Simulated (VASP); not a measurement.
# Bi2Te3 (R-3m) in VASP: single point with PBEsol

Aim: the single point of Bi2Te3 with PBEsol.

All numbers are computed with VASP 6.6.1; they aren't measurements. Logs are shortened: lines on timing, memory, paths and dates and some standing lists are left out, and cuts for length are marked.

**Measured values to compare with.**

From “Vacancy and Antisite-Induced Ferromagnetism in Liquid-Phase Exfoliated Bi2Te3”, 2024, arxiv:2412.10539, for a bulk crystal of Bi2Te3: band gap 0.17 eV.

The runs below are set against these values where they give the same quantity.

## 1. The cell of the first run

The structure is trigonal, space group R-3m (No. 166). The conventional cell has a = 4.381 Å, b = 4.381 Å, c = 30.323 Å, α = 90.00°, β = 90.00°, γ = 120.00°. Bi (site symmetry 3m) has 6 Te at 3.06 to 3.23 Å within 4.0 Å. Te (site symmetry -3m) has 6 Bi at 3.23 Å and 12 Te at 4.38 to 4.51 Å within 4.6 Å. Within 4.0 Å of Te (site symmetry 3m) lie 3 Bi at 3.06 Å and 3 Te at 3.65 Å.

## 2. Single point, PBEsol

INCAR reads:

```
SYSTEM = Bi2Te3
PREC = Accurate ; ENCUT = 520
EDIFF = 1E-6 ; ISMEAR = 0
SIGMA = 0.03 ; LREAL = .False.
LASPH = .True. ; NELM = 100
ALGO = Normal ; ISIF = 2
LWAVE = .False. ; LCHARG = .True.
GGA = PS ; LELF = .True.
LVHAR = .True. ; NBANDS = 32
```

KPOINTS reads:

```
Automatic mesh
0
Gamma
  12 12 12
  0 0 0
```

POSCAR reads:

```
Bi2Te3
1.0
    2.1904194075      1.2646392345     10.1077656267
   -2.1904194075      1.2646392345     10.1077656267
    0.0000000000     -2.5292784691     10.1077656267
Bi Te
2 3
Direct
    0.3998250490      0.3998250490      0.3998250490
    0.6001749510      0.6001749510      0.6001749510
    0.0000000000      0.0000000000      0.0000000000
    0.2100063517      0.2100063517      0.2100063517
    0.7899936483      0.7899936483      0.7899936483
```

Potentials or basis: VASP PAW PBE potentials, release 64 (Bi_d, Te).

Run with:

```bash
> cat potpaw_PBE.64/Bi_d/POTCAR potpaw_PBE.64/Te/POTCAR > POTCAR
> mpirun -np 1 vasp_std > vasp.out
```

OUTCAR:

```text
SYSTEM = Bi2Te3
   PREC = Accurate
   ENCUT = 520
   EDIFF = 1E-6
   ISMEAR = 0
   LREAL = .False.
   LASPH = .True.
   NELM = 100
   ISIF = 2
   GGA = PS

 ion  position               nearest neighbor table
   1  0.400  0.400  0.400-   5 3.06   5 3.06   5 3.06   3 3.23   3 3.23   3 3.23
   2  0.600  0.600  0.600-   4 3.06   4 3.06   4 3.06   3 3.23   3 3.23   3 3.23
   3  0.000  0.000  0.000-   2 3.23   1 3.23   2 3.23   2 3.23   1 3.23   1 3.23
   4  0.210  0.210  0.210-   2 3.06   2 3.06   2 3.06   5 3.65   5 3.65   5 3.65
   5  0.790  0.790  0.790-   1 3.06   1 3.06   1 3.06   4 3.65   4 3.65   4 3.65

  LATTYP: Found a trigonal (rhomboedric) cell.
 ALAT       =    10.4194133970
 COS(alpha) =     0.9116110419

  Lattice vectors:

 A1 = (   2.1904194075,   1.2646392345,  10.1077656267)
 A2 = (  -2.1904194075,   1.2646392345,  10.1077656267)
 A3 = (   0.0000000000,  -2.5292784691,  10.1077656267)

Analysis of symmetry for initial positions (statically):
=====================================================================
 Subroutine PRICEL returns:
 Original cell was already a primitive cell.

 Routine SETGRP: Setting up the symmetry group for a
 trigonal (rhombohedral) supercell.

 Subroutine GETGRP returns: Found 12 space group operations
 (whereof 12 operations were pure point group operations)
 out of a pool of 12 trial point group operations.

The static configuration has the point symmetry D_3d.

Analysis of symmetry for dynamics (positions and initial velocities):
=====================================================================
 Subroutine PRICEL returns:
 Original cell was already a primitive cell.

 Routine SETGRP: Setting up the symmetry group for a
 trigonal (rhombohedral) supercell.

 Subroutine GETGRP returns: Found 12 space group operations
 (whereof 12 operations were pure point group operations)
 out of a pool of 12 trial point group operations.

The dynamic configuration has the point symmetry D_3d.

 Subroutine INISYM returns: Found 12 space group operations
 (whereof 12 operations are pure point group operations),
 and found     1 'primitive' translations

----------------------------------------------------------------------------------------

                                     Primitive cell

  volume of cell :     167.9965
[... 94 lines left out ...]
   NELM   =    100;   NELMIN=  2; NELMDL= -5     # of ELM steps
   EDIFF  = 0.1E-05   stopping-criterion for ELM
   LREAL  =      F    real-space projection
   EDIFFG = 0.1E-04   stopping-criterion for IOM
   NSW    =      0    number of steps for IOM
   IBRION =     -1    ionic relax: 0-MD 1-quasi-New 2-CG
   NFREE  =      0    steps in history (QN), initial steepest desc. (CG)
   ISIF   =      2    stress and relaxation
   ISYM   =      2    0-nonsym 1-usesym 2-fastsym
   POTIM  = 0.5000    time-step for ionic-motion
   TEBEG  =    0.0;   TEEND  =   0.0 temperature during run
   PSTRESS=    0.0 pullay stress
   NELECT =      48.0000    total number of electrons
   NUPDOWN=      -1.0000    fix difference up-down
   EMIN   =  10.00;   EMAX   =-10.00  energy-range for DOS
   EFERMI =   0.00;   METHOD = LEGACY
   ISMEAR =     0;   SIGMA  =   0.03  broadening in eV -4-tet -1-fermi 0-gaus
   EFERMI_NEDOS =   21; number of points for ismear=-14 and -15
   IALGO  =     38    algorithm
   IMIX   =      4    mixing-type and parameters
     AMIX     =   0.40;   BMIX     =  1.00
     AMIX_MAG =   1.60;   BMIX_MAG =  1.00
  volume/ion in A,a.u.               =      33.60       226.74
  Fermi-wavevector in a.u.,A,eV,Ry     =   1.078256  2.037608 15.818617  1.162636
  Thomas-Fermi vector in A             =   2.214190
   LORBIT       =      0    0 simple, 1 ext, 2 COOP (PROOUT), +10 PAW based schemes
   GGA     = PS    functional components
   LHFCALC =     F    Hartree Fock is set to
   AEXX    =    0.0000 exact exchange contribution
   IVDW    =     0    specifies the selected vdW correction
   LEPSILON=     F    determine dielectric tensor
   LRPA    =     F    only Hartree local field effects (RPA)
 non-spin polarized calculation
 Gauss-broadening in eV      SIGMA  =   0.03
  energy-cutoff  :      520.00
  volume of cell :      168.00
 maximum number of plane-waves:      4545
 NGX is ok and might be reduce to    80

 number of electron      48.0000006 magnetization

 Free energy of the ion-electron system (eV)
  ---------------------------------------------------
  ext. energy  EPLUGINS =         0.00000000
  ---------------------------------------------------
  free energy    TOTEN  =       -20.29624204 eV

  energy without entropy =      -20.29624204  energy(sigma->0) =      -20.29624204

 E-fermi :   6.2597     XC(G=0):  -9.5240

 val. band max:        6.1572208278   @ k =   0.0000   0.0000   0.0000
 cond. band min:       6.3622376444   @ k =   0.0000   0.0000   0.0000
 fundamental gap:      0.2050168166
 Fermi energy:         6.2597169659

 k-point     1 :       0.0000    0.0000    0.0000
  band No.  band energies     occupation
      1     -16.9562      2.00000
      2     -16.9562      2.00000
      3     -16.9545      2.00000
      4     -16.9545      2.00000
      5     -16.9473      2.00000
      6     -16.9459      2.00000
[... 829 lines left out ...]
     31      10.0930      0.00000
     32      10.7915      0.00000

 [... further k-points ...]

------------------------ aborting loop because EDIFF is reached ----------------------------------------

  FORCE on cell =-STRESS in cart. coord.  units (eV):
  Direction    XX          YY          ZZ          XY          YZ          ZX
  --------------------------------------------------------------------------------------
  -------------------------------------------------------------------------------------
  Total        0.0001448      0.0001448      0.0061388      0.0000000     -0.0000000      0.0000000
  in kB        0.0013814      0.0013814      0.0585456      0.0000000     -0.0000000      0.0000000
  external PRESSURE =       0.0204361 kB  Pullay stress =       0.0000000 kB

 VOLUME and BASIS-vectors are now :
 -----------------------------------------------------------------------------
  energy-cutoff  :      520.00
  volume of cell :      168.00
      direct lattice vectors                 reciprocal lattice vectors
     2.190419407  1.264639234 10.107765627     0.228266787  0.131789891  0.032977944
    -2.190419407  1.264639234 10.107765627    -0.228266787  0.131789891  0.032977944
     0.000000000 -2.529278469 10.107765627     0.000000000 -0.263579782  0.032977944

 POSITION                                       TOTAL-FORCE (eV/Angst)
 -----------------------------------------------------------------------------------
      0.00000     -0.00000     12.12401         0.000000      0.000000     -0.010265
      0.00000     -0.00000     18.19928         0.000000     -0.000000      0.010265
      0.00000      0.00000      0.00000        -0.000000     -0.000000      0.000000
      0.00000     -0.00000      6.36808         0.000000      0.000000     -0.015694
      0.00000     -0.00000     23.95521         0.000000     -0.000000      0.015694
 -----------------------------------------------------------------------------------
    total drift:                                0.000000     -0.000000      0.000000

  FREE ENERGIE OF THE ION-ELECTRON SYSTEM (eV)
  ---------------------------------------------------
  free  energy   TOTEN  =       -20.2962420375 eV

  energy  without entropy=      -20.2962420374  energy(sigma->0) =      -20.29624204
```

OSZICAR:

```text
N       E                     dE             d eps       ncg     rms          rms(c)
DAV:   1     0.433963303623E+03    0.43396E+03   -0.21664E+04 12104   0.146E+03
DAV:   2     0.262446270290E+02   -0.40772E+03   -0.39156E+03 12568   0.380E+02
DAV:   3    -0.186018193736E+02   -0.44846E+02   -0.42781E+02 15696   0.137E+02
DAV:   4    -0.204753401717E+02   -0.18735E+01   -0.18673E+01 13584   0.299E+01
DAV:   5    -0.205635195817E+02   -0.88179E-01   -0.88172E-01 17808   0.649E+00    0.788E+00
DAV:   6    -0.202981431184E+02    0.26538E+00   -0.32141E-01 16464   0.454E+00    0.568E+00
DAV:   7    -0.202985360070E+02   -0.39289E-03   -0.20474E-01 15208   0.207E+00    0.963E-01
DAV:   8    -0.202966146926E+02    0.19213E-02   -0.28077E-02 13624   0.100E+00    0.520E-01
DAV:   9    -0.202961313398E+02    0.48335E-03   -0.30367E-03 14760   0.372E-01    0.330E-01
DAV:  10    -0.202962391930E+02   -0.10785E-03   -0.77083E-04 13160   0.148E-01    0.615E-02
DAV:  11    -0.202962401701E+02   -0.97711E-06   -0.45945E-05 14488   0.470E-02    0.280E-02
DAV:  12    -0.202962428693E+02   -0.26992E-05   -0.21476E-05 13192   0.190E-02    0.200E-02
DAV:  13    -0.202962420375E+02    0.83173E-06   -0.17811E-06 10432   0.737E-03
   1 F= -.20296242E+02 E0= -.20296242E+02  d E =-.166501E-09
```

stdout:

```text
POSCAR found type information on POSCAR BiTe
 POSCAR found :  2 types and       5 ions
 scaLAPACK will be used
 -----------------------------------------------------------------------------
|                                                                             |
|                                                                             |
|     You enforced a specific xc type in the INCAR file but a different       |
|     I HOPE YOU KNOW WHAT YOU ARE DOING!                                     |
|                                                                             |
 -----------------------------------------------------------------------------

 LDA part: xc-table for (Slater+PW92), standard interpolation
 POSCAR, INCAR and KPOINTS ok, starting setup
 FFT: planning ... GRIDC
 FFT: planning ... GRID_SOFT
 FFT: planning ... GRID
 WAVECAR not read
 entering main loop
```

Wall time 2.1 h (1 thread of Oxide Virtual Turin-like, shared host); peak memory 1.5 GiB.

Results:

| Property | Result |
| --- | --- |
| Free energy | -20.2962 eV |
| Pressure | 0.0 GPa |
| Largest force | 0.016 eV/Å |
| Band gap on the k mesh | 0.20 eV |

Forces in eV/Å, atoms in the order of the input:
```
Bi   0.000  0.000 -0.010
Bi   0.000  0.000  0.010
Te   0.000  0.000  0.000
Te   0.000  0.000 -0.016
Te   0.000  0.000  0.016
```

Caveat: the PAW data sets were made with another functional, which shifts forces and pressure a little; spin-orbit coupling is left out, which moves the levels of the heavy elements.

## 3. Comparison with measurements

Step 2. Measured gap of Bi2Te3: 0.17 eV (quoted in “Vacancy and Antisite-Induced Ferromagnetism in Liquid-Phase Exfoliated Bi2Te3”, 2024, arxiv:2412.10539). This calculation gives 0.20 eV (+0.03 eV). Spin-orbit coupling on Bi, Te is left out. The value is that of PBEsol on a finite k mesh, which can miss the band edges, without temperature or zero-point motion.
